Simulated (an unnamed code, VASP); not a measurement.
**TaAl7N8: VASP beside the unnamed code**

```
CELL_PARAMETERS angstrom
6.22000 0.00000 0.00000
-3.11000 5.38668 0.00000
0.00000 0.00000 4.98000
ATOMIC_POSITIONS crystal
Ta 0.33309 0.16642 0.96518
Al 0.33399 0.66681 0.00649
Al 0.83271 0.16549 0.00650
Al 0.83266 0.66685 0.00662
Al 0.16309 0.33645 0.49622
Al 0.16306 0.82604 0.49651
Al 0.67362 0.33656 0.49660
Al 0.66649 0.83302 0.50238
N 0.33335 0.16633 0.43428
N 0.33554 0.66753 0.38151
N 0.83201 0.16399 0.38152
N 0.83203 0.66755 0.38163
N 0.15169 0.34782 0.87436
N 0.15168 0.80361 0.87469
N 0.69591 0.34781 0.87480
N 0.66641 0.83303 0.88268
```

Alike in both runs: task single point; functional PBEsol; k mesh 3 × 3 × 4; occupations gaussian, width 0.05 eV; collinear spin; Hubbard terms Ta d U = 2.0 eV.

```csv
,VASP,unnamed code
version,VASP 6.6.1,unnamed code
potentials or method,"VASP PAW PBE potentials, release 64 (Ta_sv_GW, Al, N)","scalar-relativistic, plane waves, PAW"
plane-wave cutoff (eV),700,420
valence electrons in the cell,74,74
```

The unnamed code gave:

```
pressure (GPa)                                                : 10.4
traceless stress, the component that is largest in VASP (GPa) : -3.87
rms of the force components (eV/Å)                            : 0.043
net moment per atom (μB)                                      : 0.00
size of the moment on the site where the two differ most (μB) : 0.00
```

Q: Which values does VASP return?

A: Pressure (GPa): 9.5; traceless stress, the component that is largest in VASP (GPa): -4.98; rms of the force components (eV/Å): 0.110; net moment per atom (μB): 0.01; size of the moment on the site where the two differ most (μB): 0.11.

VASP's potentials were made for PBE, not for PBEsol. Site moments also hang on the region over which each program counts them. The programs project onto different local orbitals, so the same U acts differently, and such runs can settle in different states. Atom by atom the forces differ by 0.086 eV/Å (rms over components). The unnamed code's warnings: seeded moment not kept, specified occupation not kept.

The k mesh is coarse, so the values compare programs but aren't converged. Neither program's run includes spin-orbit coupling.

Cost of the runs:

|  | VASP | unnamed code |
| --- | --- | --- |
| wall time | not given | 11 s |
| run on | 1 core | 4 threads |
| processor | Intel Xeon 6975P-C (Granite Rapids) | Intel Xeon 6975P-C (Granite Rapids) |
| launch command | `mpirun -np 1 vasp_std > vasp.out` | `dft run input.yaml --threads 4 --pin off --max-ram 8192MiB --backend cpu --events-out ev --progress --plain --runs-dir out` |

Each time is that of a single run on a shared host, so it is rough. A run may also have computed things that aren't shown. The unnamed code was a development build.
